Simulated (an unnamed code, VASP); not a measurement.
One calculation of SiGeS4, two programs

Contents of POSCAR:

```
SiGeS4
1.0
    4.0841737544     -4.0099583202      0.0000000000
    4.0841737544      4.0099583202      0.0000000000
    0.0000000000      0.0000000000      3.3871036933
Si Ge S
1 1 4
Direct
    0.5000000000      0.5000000000      0.5000000000
    0.0000000000      0.0000000000      0.0000000000
    0.6822683850      0.6822683850      0.0000000000
    0.8045956112      0.1954043888      0.5000000000
    0.1954043888      0.8045956112      0.5000000000
    0.3177316150      0.3177316150      0.0000000000
```

Contents of INCAR.step1:

```
SYSTEM = SiGeS4
ALGO = Normal
EDIFF = 1E-5
ENCUT = 550
GGA = PE
GGA_COMPAT = .False.
ISMEAR = -1
LASPH = .True.
LCHARG = .False.
LREAL = .False.
LWAVE = .True.
NBANDS = 30
NELM = 120
PREC = Accurate
SIGMA = 0.03
```

File INCAR.step2:

```
SYSTEM = SiGeS4
ALGO = Normal
BPARAM = 11.95
CPARAM = 0.0093
EDIFF = 1E-6
ENCUT = 550
GGA_COMPAT = .False.
ISIF = 2
ISMEAR = -1
ISTART = 1
IVDW_NL = 2
LASPH = .True.
LCHARG = .False.
LMIXTAU = .True.
LREAL = .False.
LUSE_VDW = .True.
LWAVE = .False.
METAGGA = R2SCAN
NBANDS = 30
NELM = 120
PREC = Accurate
SIGMA = 0.03
```

Contents of KPOINTS:

```
k-points
0
Gamma
  6 6 8
  0 0 0
```

Input for the unnamed code:

```yaml
crystal:
  lattice:
    - [4.0841737544, -4.0099583202, 0.0]
    - [4.0841737544, 4.0099583202, 0.0]
    - [0.0, 0.0, 3.3871036933]
  atoms:
    - { symbol: Si, position: [0.5, 0.5, 0.5] }
    - { symbol: Ge, position: [0.0, 0.0, 0.0] }
    - { symbol: S, position: [0.682268385, 0.682268385, 0.0] }
    - { symbol: S, position: [0.8045956112, 0.1954043888, 0.5] }
    - { symbol: S, position: [0.1954043888, 0.8045956112, 0.5] }
    - { symbol: S, position: [0.317731615, 0.317731615, 0.0] }
kpoints:
  mp_grid: { grid: [6, 6, 8] }
  band_path:
    path:
      - [0.0, 0.0, 0.0]
      - [0.5, 0.5, 0.0]
      - [0.5090031836, 0.4909968164, 0.0]
      - [0.4909968164, -0.4909968164, 0.0]
      - [0.0, 0.0, 0.5]
      - [0.4909968164, -0.4909968164, 0.5]
      - [0.5090031836, 0.4909968164, 0.5]
      - [0.5, 0.5, 0.5]
      - [0.5, 0.0, 0.0]
    npoints: 1
hamiltonian:
  xc: r2scan
  dispersion: rvv10
scf:
  occupations: { method: fermi_dirac, width: 0.03 }
  n_extra_bands: 5
output:
  forces: true
  stress: true
  eigenvalues: true
```

Alike in both runs: task single point; functional r2SCAN; dispersion rVV10; k mesh 6 × 6 × 8; occupations fermi-dirac, width 0.03 eV; no spin polarisation.

```csv
,VASP,unnamed code
version,VASP 6.6.1,unnamed code
potentials or method,"VASP PAW PBE potentials, release 64 (Si, Ge_d, S)","plane waves, PAW"
plane-wave cutoff (eV),550,500
valence electrons in the cell,42,42
```

|  | VASP | unnamed code | unnamed code less VASP |
| --- | --- | --- | --- |
| pressure (GPa) | -0.1 | 0.0 | +0.09 |
| traceless stress, the component that is largest in VASP (GPa) | 0.08 | 0.02 | -0.061 |
| rms of the force components (eV/Å) | 0.007 | 0.004 | -0.0033 |

VASP's potentials were made for PBE, not for r2SCAN. Atom by atom the forces differ by 0.004 eV/Å (rms over components).

Cost of the runs:

|  | unnamed code | VASP |
| --- | --- | --- |
| wall time | 41 s | not given |
| run on | 2 threads | 1 core |
| processor | Arm Neoverse N1 | Intel Xeon 8259CL |
| launch command | `dft run input.yaml --threads 2 --pin off --max-ram 2211MiB --backend cpu --events-out ev --progress --plain --runs-dir out` | `mpirun -np 1 vasp_std > vasp.out` |

Each run was timed once on a host shared with other jobs, which can slow it. A run may also have computed things that aren't shown. The unnamed code was a development build.
